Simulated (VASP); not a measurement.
# RaS: single point with PBE

RaS:

```
CELL_PARAMETERS angstrom
0.00000 3.62094 3.62094
3.62094 0.00000 3.62094
3.62094 3.62094 0.00000
ATOMIC_POSITIONS crystal
Ra 0.00000 0.00000 0.00000
S 0.25000 0.25000 0.25000
```

- Program: VASP 6.6.1
- Task: single point
- Functional: PBE
- Potentials or basis: VASP PAW PBE potentials, release 64 (Ra_sv, S)
- Cutoff: 520 eV
- k mesh: 8 × 8 × 8
- Occupations: gaussian, width 0.05 eV
- Spin: no spin polarisation
- Dipole correction: no
- k mesh for the DOS: 12 × 12 × 12
- Occupations for the DOS: tetrahedron
- Further INCAR settings: ALGO = Normal; EDIFF = 1e-07

| Property | Result |
| --- | --- |
| Valence electrons inside the program's atomic spheres | Ra 7.50; S 3.74 |

Levels at points of the mesh, in eV from the valence-band top:
```
           k point  band 4  band 5  band 6  band 7  band 8  band 9  band 10  band 11  band 12
(0.00, 0.00, 0.00)   -9.87   -9.87   -0.70   -0.70   -0.70    2.17     5.34     5.34     6.70
(0.50, 0.00, 0.00)   -9.92   -8.84   -0.65   -0.43   -0.43    4.22     4.91     5.36     5.36
(0.50, 0.50, 0.00)  -10.00   -8.59   -1.19    0.00    0.00    3.53     4.41     6.60     6.60
```

Wall time 2 min on 1 thread of Intel(R) Xeon(R) Platinum 8488C (Sapphire Rapids) (shared host), peak memory 0.31 GiB.

Caveat: spin-orbit coupling is left out, which moves the levels of the heavy elements.
